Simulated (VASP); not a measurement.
Wanted: the native input for a VASP 6.6.1 run.

| Item | Value |
| --- | --- |
| Task | electric field gradients |
| Functional | PBE |
| Potentials or basis | VASP PAW PBE potentials, release 64 (Bi_d) |
| Cutoff | 520 eV |
| k mesh | 11 × 11 × 11 |
| Occupations | fermi-dirac, width 0.03 eV |
| Spin | no spin polarisation |
| Dipole correction | no |
| Further INCAR settings | ALGO = Normal; EDIFF = 1e-08; NBANDS = 22 |

The structure of Bi lies in POSCAR:

```
Bi
1.0
    2.2729996784      1.3123169762      3.9540000000
   -2.2729996784      1.3123169762      3.9540000000
    0.0000000000     -2.6246339523      3.9540000000
Bi
2
Direct
    0.2338900000      0.2338900000      0.2338900000
    0.7661100000      0.7661100000      0.7661100000
```

These files were run (other wordings do the same):

INCAR

```
SYSTEM = Bi
PREC = Accurate ; ENCUT = 520
EDIFF = 1E-8 ; ISMEAR = -1
SIGMA = 0.03 ; LREAL = .False.
LASPH = .True. ; NELM = 100
ALGO = Normal ; ISIF = 2
LWAVE = .False. ; LCHARG = .False.
GGA = PE ; LEFG = .True.
NBANDS = 22
```

KPOINTS

```
Automatic mesh
0
Gamma
  11 11 11
  0 0 0
```

Potentials or basis: VASP PAW PBE potentials, release 64 (Bi_d).

Run with:

```console
$ cat potpaw_PBE.64/Bi_d/POTCAR > POTCAR
$ mpirun -np 1 vasp_std > vasp.out
```

Results of the run:

```yaml
Pressure: 1.7 GPa
Largest_force: 0.198 eV/Å
Band_gap_on_the_k_mesh: zero (bands 15 and 16 overlap by 0.05 eV)
Largest_electric_field_gradient_by_atom: Bi -34.2 V/Å²
```

Caveat: without QUAD_EFG the Cq values of the log hold for a quadrupole moment of 1 mb, not for the nuclei; spin-orbit coupling is left out, which moves the levels of the heavy elements.

Run time: 3.1 min on 1 thread of Intel(R) Xeon(R) Platinum 8488C (Sapphire Rapids), on a shared host, peak memory 0.32 GiB.
